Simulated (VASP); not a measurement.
TiAl: single point with PBEsol

The system is TiAl.

```xyz
2
Lattice="4.0125 0.0000 -0.0020 0.0000 4.0125 0.0000 -2.0073 0.0000 1.9701" Properties=species:S:1:pos:R:3 pbc="T T T"
Ti    0.0000    0.0000    0.0000
Al    2.0063    2.0063   -0.0010
```

* Program: VASP 6.6.1
* Task: single point
* Functional: PBEsol
* Potentials or basis: VASP PAW PBE potentials, release 64 (Ti_sv, Al)
* Cutoff: 520 eV
* k mesh: 9 × 9 × 17
* Occupations: gaussian, width 0.1 eV
* Spin: no spin polarisation
* Dipole correction: no
* Further INCAR settings: ALGO = Fast; EDIFF = 1e-06; NBANDS = 14

```yaml
Pressure: -0.6 GPa
Band_gap_on_the_k_mesh: zero (an odd number of electrons rules out a gap without spin polarisation)
```

Stress tensor (GPa, compression positive):
```
-1.90  0.00 -0.01
 0.00  0.22  0.00
-0.01  0.00 -0.03
```

Levels at points of the mesh, in eV from the Fermi level:
```csv
k point,band 4,band 5,band 6,band 7,band 8,band 9,band 10,band 11,band 12,band 13
"(0.00, 0.00, 0.00)",-32.39,-9.12,-1.90,-0.86,-0.22,2.16,2.23,3.34,6.46,8.40
```

It took 3 min on 1 thread of AMD EPYC 9R45 96-Core Processor (Zen 5), with other jobs on the host, peak memory 0.27 GiB.

Caveat: the PAW data sets were made with another functional, which shifts forces and pressure a little.
